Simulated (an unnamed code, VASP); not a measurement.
**SiC: VASP beside the unnamed code**

```
CELL_PARAMETERS angstrom
3.07600 0.00000 0.00000
-1.53800 2.66389 0.00000
0.00000 0.00000 5.04800
ATOMIC_POSITIONS crystal
Si 0.30518 0.61036 0.00000
Si 0.69482 0.38964 0.50000
C 0.35888 0.71775 0.38500
C 0.64112 0.28225 0.88500
```

Change from the starting cell: mode 4 (262.2 1/cm) frozen in, largest displacement +0.150 Å.

Alike in both runs: task single point; functional LDA; k mesh 12 × 12 × 6; occupations gaussian, width 0.05 eV; no spin polarisation.

```csv
,VASP,unnamed code
version,VASP 6.6.1,unnamed code
potentials or method,"VASP PAW LDA potentials, release 64 (Si, C)","scalar-relativistic, plane waves, PAW"
plane-wave cutoff (eV),520,420
valence electrons in the cell,16,16
```

```csv
,VASP,unnamed code,unnamed code less VASP
gap on the k mesh at the Fermi level (eV),1.94,1.96,+0.014
least direct gap on the mesh (eV),3.88,3.89,+0.010
pressure (GPa),-4.1,-4.5,-0.38
"traceless stress, the component that is largest in VASP (GPa)",-2.32,-2.28,+0.042
rms of the force components (eV/Å),0.621,0.620,-0.0006
```

LDA's correlation is that of Perdew and Zunger in VASP and of Perdew and Wang (1992) in the unnamed code. Atom by atom the forces differ by 0.001 eV/Å (rms over components).

Cost of the runs:

- unnamed code: 5.4 s of wall time on 2 threads of an Intel Xeon Platinum 8259CL (Skylake/Cascade Lake), started by `dft run input.yaml --threads 2 --pin off --max-ram 5120MiB --backend cpu --events-out ev --progress --plain --runs-dir out`.

Each time is that of a single run on a shared host, so it is rough. A run may also have computed things that aren't shown. The unnamed code was a development build.
